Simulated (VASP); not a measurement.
# Ge (Fd-3m) in VASP: single point with PBE

Aim: the single point of Ge with PBE.

All numbers are computed with VASP 6.6.1; they aren't measurements. Logs are shortened: lines on timing, memory, paths and dates and some standing lists are left out, and cuts for length are marked.

### Step 1. The cell of the first run

It takes space group Fd-3m (No. 227, cubic). The conventional cell has a = 5.762 Å, b = 5.762 Å, c = 5.762 Å, α = 90.00°, β = 90.00°, γ = 90.00°. Ge (site symmetry -43m) has 4 Ge at 2.49 Å within 3.3 Å.

### Step 2. Single point, PBE

Contents of INCAR:

```
SYSTEM = Ge
PREC     = Accurate       ! precision mode
ENCUT    = 500            ! plane-wave cutoff, eV
EDIFF    = 1E-6           ! SCF threshold, eV
ISMEAR   = 0              ! smearing method
SIGMA    = 0.1            ! smearing width, eV
LREAL    = .False.        ! projectors in reciprocal space
LASPH    = .True.         ! aspherical terms in the spheres
NELM     = 120            ! most SCF steps
ALGO     = Normal         ! electronic algorithm
ISIF     = 2              ! what is computed and relaxed
LWAVE    = .False.        ! write WAVECAR
LCHARG   = .False.        ! write CHGCAR
GGA      = PE             ! functional
NBANDS   = 21             ! bands
GGA_COMPAT= .False.
```

Contents of KPOINTS:

```
Automatic mesh
0
Gamma
  12 12 12
  0 0 0
```

Contents of POSCAR:

```
Ge
1.0
    0.0000000000      2.8807770177      2.8807770177
    2.8807770177      0.0000000000      2.8807770177
    2.8807770177      2.8807770177      0.0000000000
Ge
2
Direct
    0.0000000000      0.0000000000      0.0000000000
    0.2500000000      0.2500000000      0.2500000000
```

Potentials or basis: VASP PAW PBE potentials, release 64 (Ge_d).

On the command line:

```bash
$ cat potpaw_PBE.64/Ge_d/POTCAR > POTCAR
$ mpirun -np 1 vasp_std > vasp.out
```

OUTCAR:

```text
SYSTEM = Ge
   PREC = Accurate
   ENCUT = 500
   EDIFF = 1E-6
   ISMEAR = 0
   LREAL = .False.
   LASPH = .True.
   NELM = 120
   ISIF = 2
   GGA = PE

 ion  position               nearest neighbor table
   1  0.000  0.000  0.000-   2 2.49   2 2.49   2 2.49   2 2.49
   2  0.250  0.250  0.250-   1 2.49   1 2.49   1 2.49   1 2.49

  LATTYP: Found a face centered cubic cell.
 ALAT       =     5.7615540354

  Lattice vectors:

 A1 = (   0.0000000000,   2.8807770177,   2.8807770177)
 A2 = (   2.8807770177,   0.0000000000,   2.8807770177)
 A3 = (   2.8807770177,   2.8807770177,   0.0000000000)

Analysis of symmetry for initial positions (statically):
=====================================================================
 Subroutine PRICEL returns:
 Original cell was already a primitive cell.

 Routine SETGRP: Setting up the symmetry group for a
 face centered cubic supercell.

 Subroutine GETGRP returns: Found 48 space group operations
 (whereof 24 operations were pure point group operations)
 out of a pool of 48 trial point group operations.

The static configuration has the point symmetry T_d .
 The point group associated with its full space group is O_h .

Analysis of symmetry for dynamics (positions and initial velocities):
=====================================================================
 Subroutine PRICEL returns:
 Original cell was already a primitive cell.

 Routine SETGRP: Setting up the symmetry group for a
 face centered cubic supercell.

 Subroutine GETGRP returns: Found 48 space group operations
 (whereof 24 operations were pure point group operations)
 out of a pool of 48 trial point group operations.

The dynamic configuration has the point symmetry T_d .
 The point group associated with its full space group is O_h .

 Subroutine INISYM returns: Found 48 space group operations
 (whereof 24 operations are pure point group operations),
 and found     1 'primitive' translations

----------------------------------------------------------------------------------------

                                     Primitive cell

  volume of cell :      47.8144

  direct lattice vectors                    reciprocal lattice vectors
     0.000000000  2.880777018  2.880777018    -0.173564284  0.173564284  0.173564284
     2.880777018  0.000000000  2.880777018     0.173564284 -0.173564284  0.173564284
     2.880777018  2.880777018  0.000000000     0.173564284  0.173564284 -0.173564284

  length of vectors
     4.074033929  4.074033929  4.074033929     0.300622158  0.300622158  0.300622158

  position of ions in fractional coordinates (direct lattice)
     0.000000000  0.000000000  0.000000000
     0.250000000  0.250000000  0.250000000

  ion indices of the primitive-cell ions
   primitive index   ion index
                 1           1
                 2           2

----------------------------------------------------------------------------------------

 KPOINTS: Automatic mesh

Automatic generation of k-mesh.
 Grid dimensions read from file:
 generate k-points for:   12   12   12

 Generating k-lattice:

  Cartesian coordinates                     Fractional coordinates (reciprocal lattice)
    -0.014463690  0.014463690  0.014463690     0.083333333  0.000000000  0.000000000
     0.014463690 -0.014463690  0.014463690     0.000000000  0.083333333  0.000000000
     0.014463690  0.014463690 -0.014463690     0.000000000  0.000000000  0.083333333

  Length of vectors
     0.025051847  0.025051847  0.025051847

  Shift w.r.t. Gamma in fractional coordinates (k-lattice)
     0.000000000  0.000000000  0.000000000

 Subroutine IBZKPT returns following result:
 ===========================================

 Found     72 irreducible k-points:

 Following reciprocal coordinates:
            Coordinates               Weight
  0.000000  0.000000  0.000000      1.000000
  0.083333  0.000000  0.000000      8.000000
  0.166667  0.000000  0.000000      8.000000
  0.250000  0.000000  0.000000      8.000000
  0.333333  0.000000  0.000000      8.000000
  0.416667  0.000000  0.000000      8.000000
[... 16 lines left out ...]
  0.500000  0.166667  0.000000     24.000000
 -0.416667  0.166667  0.000000     24.000000
 [... further k-points ...]
   k-points           NKPTS =     72   k-points in BZ     NKDIM =     72   number of bands    NBANDS=     21
   number of dos      NEDOS =    301   number of ions     NIONS =      2
   total plane-waves  NPLWV =  27000
   dimension x,y,z NGX =    30 NGY =   30 NGZ =   30
   dimension x,y,z NGXF=    60 NGYF=   60 NGZF=   60
   ions per type =               2
   NGX,Y,Z   is equivalent  to a cutoff of  12.24, 12.24, 12.24 a.u.
   NGXF,Y,Z  is equivalent  to a cutoff of  24.48, 24.48, 24.48 a.u.
 SYSTEM =  Ge
   PREC   = accura    normal or accurate (medium, high low for compatibility)
   ISTART =      0    job   : 0-new  1-cont  2-samecut
   ICHARG =      2    charge: 1-file 2-atom 10-const
   ISPIN  =      1    spin polarized calculation?
   LNONCOLLINEAR =      F non collinear calculations
   LSORBIT =      F    spin-orbit coupling
   LASPH  =      T    aspherical Exc in radial PAW
   ENCUT  =  500.0 eV  36.75 Ry    6.06 a.u.   7.43  7.43  7.43*2*pi/ulx,y,z
   NELM   =    120;   NELMIN=  2; NELMDL= -5     # of ELM steps
   EDIFF  = 0.1E-05   stopping-criterion for ELM
   LREAL  =      F    real-space projection
   EDIFFG = 0.1E-04   stopping-criterion for IOM
   NSW    =      0    number of steps for IOM
   IBRION =     -1    ionic relax: 0-MD 1-quasi-New 2-CG
   NFREE  =      0    steps in history (QN), initial steepest desc. (CG)
   ISIF   =      2    stress and relaxation
   ISYM   =      2    0-nonsym 1-usesym 2-fastsym
   POTIM  = 0.5000    time-step for ionic-motion
   TEBEG  =    0.0;   TEEND  =   0.0 temperature during run
   PSTRESS=    0.0 pullay stress
   NELECT =      28.0000    total number of electrons
   NUPDOWN=      -1.0000    fix difference up-down
   EMIN   =  10.00;   EMAX   =-10.00  energy-range for DOS
   EFERMI =   0.00;   METHOD = LEGACY
   ISMEAR =     0;   SIGMA  =   0.10  broadening in eV -4-tet -1-fermi 0-gaus
   EFERMI_NEDOS =   21; number of points for ismear=-14 and -15
   IALGO  =     38    algorithm
   IMIX   =      4    mixing-type and parameters
     AMIX     =   0.40;   BMIX     =  1.00
     AMIX_MAG =   1.60;   BMIX_MAG =  1.00
  volume/ion in A,a.u.               =      23.91       161.33
  Fermi-wavevector in a.u.,A,eV,Ry     =   1.369645  2.588253 25.523524  1.875926
  Thomas-Fermi vector in A             =   2.495501
   LORBIT       =      0    0 simple, 1 ext, 2 COOP (PROOUT), +10 PAW based schemes
   GGA     = PE    functional components
   LHFCALC =     F    Hartree Fock is set to
   AEXX    =    0.0000 exact exchange contribution
   IVDW    =     0    specifies the selected vdW correction
   LEPSILON=     F    determine dielectric tensor
   LRPA    =     F    only Hartree local field effects (RPA)
 non-spin polarized calculation
 Gauss-broadening in eV      SIGMA  =   0.10
  energy-cutoff  :      500.00
  volume of cell :       47.81
 maximum number of plane-waves:      1243
 NGX is ok and might be reduce to    30

 number of electron      27.9999979 magnetization

 Free energy of the ion-electron system (eV)
  ---------------------------------------------------
  ext. energy  EPLUGINS =         0.00000000
  ---------------------------------------------------
  free energy    TOTEN  =        -9.03577233 eV

  energy without entropy =       -9.03532685  energy(sigma->0) =       -9.03554959

 E-fermi :   4.4544     XC(G=0):  -9.6690

 val. band max:        4.3209618424   @ k =   0.0833   0.0000   0.0000
 cond. band min:       4.4752802685   @ k =   0.0000   0.0000   0.0000
 fundamental gap:      0.1543184262
 Fermi energy:         4.4544221617

 k-point     1 :       0.0000    0.0000    0.0000
  band No.  band energies     occupation
      1     -20.2709      2.00000
      2     -20.2709      2.00000
      3     -20.2709      2.00000
      4     -20.2388      2.00000
      5     -20.2388      2.00000
      6     -20.0559      2.00000
[... 13 lines left out ...]
     20      13.8136      0.00000
     21      13.8136      0.00000

 k-point     2 :       0.0833    0.0000    0.0000
  band No.  band energies     occupation
      1     -20.2745      2.00000
      2     -20.2745      2.00000
      3     -20.2699      2.00000
      4     -20.2338      2.00000
      5     -20.2338      2.00000
      6     -20.0625      2.00000
[... 13 lines left out ...]
     20      13.2857      0.00000
     21      13.2857      0.00000

 k-point     3 :       0.1667    0.0000    0.0000
  band No.  band energies     occupation
      1     -20.2811      2.00000
      2     -20.2810      2.00000
      3     -20.2671      2.00000
      4     -20.2239      2.00000
      5     -20.2239      2.00000
      6     -20.0718      2.00000
[... 13 lines left out ...]
     20      12.7530      0.00000
     21      12.7530      0.00000

 k-point     4 :       0.2500    0.0000    0.0000
  band No.  band energies     occupation
      1     -20.2866      2.00000
      2     -20.2866      2.00000
      3     -20.2632      2.00000
      4     -20.2143      2.00000
      5     -20.2143      2.00000
      6     -20.0795      2.00000
[... 13 lines left out ...]
     20      12.7230      0.00000
     21      12.7230      0.00000

 k-point     5 :       0.3333    0.0000    0.0000
  band No.  band energies     occupation
      1     -20.2900      2.00000
      2     -20.2900      2.00000
      3     -20.2592      2.00000
      4     -20.2073      2.00000
      5     -20.2073      2.00000
      6     -20.0847      2.00000
[... 13 lines left out ...]
     20      13.3158      0.00000
     21      13.3158      0.00000

 k-point     6 :       0.4167    0.0000    0.0000
  band No.  band energies     occupation
      1     -20.2918      2.00000
      2     -20.2918      2.00000
      3     -20.2562      2.00000
      4     -20.2035      2.00000
      5     -20.2035      2.00000
      6     -20.0871      2.00000
[... 13 lines left out ...]
     20      14.4086      0.00000
     21      14.4086      0.00000

 k-point     7 :       0.5000    0.0000    0.0000
  band No.  band energies     occupation
      1     -20.2923      2.00000
      2     -20.2923      2.00000
      3     -20.2551      2.00000
      4     -20.2024      2.00000
      5     -20.2024      2.00000
      6     -20.0878      2.00000
[... 13 lines left out ...]
     20      14.9199      0.00000
     21      15.4148      0.00000
[... 291 lines left out ...]
      1     -20.2881      2.00000
      2     -20.2837      2.00000
      3     -20.2713      2.00000
      4     -20.2171      2.00000
      5     -20.1944      2.00000
      6     -20.1135      2.00000
[... 13 lines left out ...]
     20      13.5369      0.00000
     21      14.2870      0.00000

 k-point    21 :       0.3333    0.1667    0.0000
  band No.  band energies     occupation
      1     -20.2966      2.00000
      2     -20.2884      2.00000
      3     -20.2611      2.00000
      4     -20.2077      2.00000
      5     -20.1848      2.00000
      6     -20.1222      2.00000
[... 13 lines left out ...]
     20      14.0002      0.00000
     21      14.5806      0.00000

 k-point    22 :       0.4167    0.1667    0.0000
  band No.  band energies     occupation
      1     -20.3029      2.00000
      2     -20.2923      2.00000
      3     -20.2499      2.00000
      4     -20.1988      2.00000
      5     -20.1810      2.00000
      6     -20.1240      2.00000
[... 13 lines left out ...]
     20      14.2914      0.00000
     21      15.3936      0.00000

 k-point    23 :       0.5000    0.1667    0.0000
  band No.  band energies     occupation
      1     -20.3064      2.00000
      2     -20.2953      2.00000
      3     -20.2405      2.00000
      4     -20.1911      2.00000
      5     -20.1839      2.00000
      6     -20.1182      2.00000
[... 13 lines left out ...]
     20      15.1315      0.00000
     21      15.4441      0.00000

 k-point    24 :      -0.4167    0.1667    0.0000
  band No.  band energies     occupation
      1     -20.3067      2.00000
      2     -20.2974      2.00000
      3     -20.2357      2.00000
      4     -20.1918      2.00000
      5     -20.1857      2.00000
      6     -20.1066      2.00000
[... 13 lines left out ...]
     20      13.9710      0.00000
     21      14.5845      0.00000

 [... further k-points ...]
[... 5 lines left out ...]
  --------------------------------------------------------------------------------------
  -------------------------------------------------------------------------------------
  Total       -0.0351629     -0.0351629     -0.0351629      0.0000000      0.0000000     -0.0000000
  in kB       -1.1782473     -1.1782473     -1.1782473      0.0000000      0.0000000     -0.0000000
  external PRESSURE =      -1.1782473 kB  Pullay stress =       0.0000000 kB

 VOLUME and BASIS-vectors are now :
 -----------------------------------------------------------------------------
  energy-cutoff  :      500.00
  volume of cell :       47.81
      direct lattice vectors                 reciprocal lattice vectors
     0.000000000  2.880777018  2.880777018    -0.173564284  0.173564284  0.173564284
     2.880777018  0.000000000  2.880777018     0.173564284 -0.173564284  0.173564284
     2.880777018  2.880777018  0.000000000     0.173564284  0.173564284 -0.173564284

 POSITION                                       TOTAL-FORCE (eV/Angst)
 -----------------------------------------------------------------------------------
      0.00000      0.00000      0.00000         0.000000     -0.000000      0.000000
      1.44039      1.44039      1.44039        -0.000000      0.000000     -0.000000
 -----------------------------------------------------------------------------------
    total drift:                                0.000000      0.000000      0.000000

  FREE ENERGIE OF THE ION-ELECTRON SYSTEM (eV)
  ---------------------------------------------------
  free  energy   TOTEN  =        -9.0357723320 eV

  energy  without entropy=       -9.0353268534  energy(sigma->0) =       -9.03554959
```

Wall time 68 s (1 thread of Intel Xeon 8481C, shared host); peak memory 0.2 GiB.

Results:

```yaml
Free_energy: -9.0358 eV
Pressure: -0.1 GPa
Band_gap_on_the_k_mesh: zero (filled and empty bands touch)
```

Levels at points of the mesh, in eV from the Fermi level:
```tsv
k point	band 10	band 11	band 12	band 13	band 14	band 15	band 16	band 17	band 18	band 19
(0.00, 0.00, 0.00)	-24.50	-12.35	-0.43	0.02	0.02	0.02	2.55	2.55	2.55	6.32
(0.50, 0.00, 0.00)	-24.48	-10.39	-7.34	-1.30	-1.30	0.04	3.74	3.74	7.12	10.25
(0.50, 0.50, 0.00)	-24.46	-8.67	-8.67	-2.87	-2.87	0.84	0.84	9.09	9.09	11.10
```

Caveat: semilocal functionals underestimate gaps, and a narrow one can read as zero.

The gap in the log of VASP goes by the Fermi energy; the results here count the filled bands.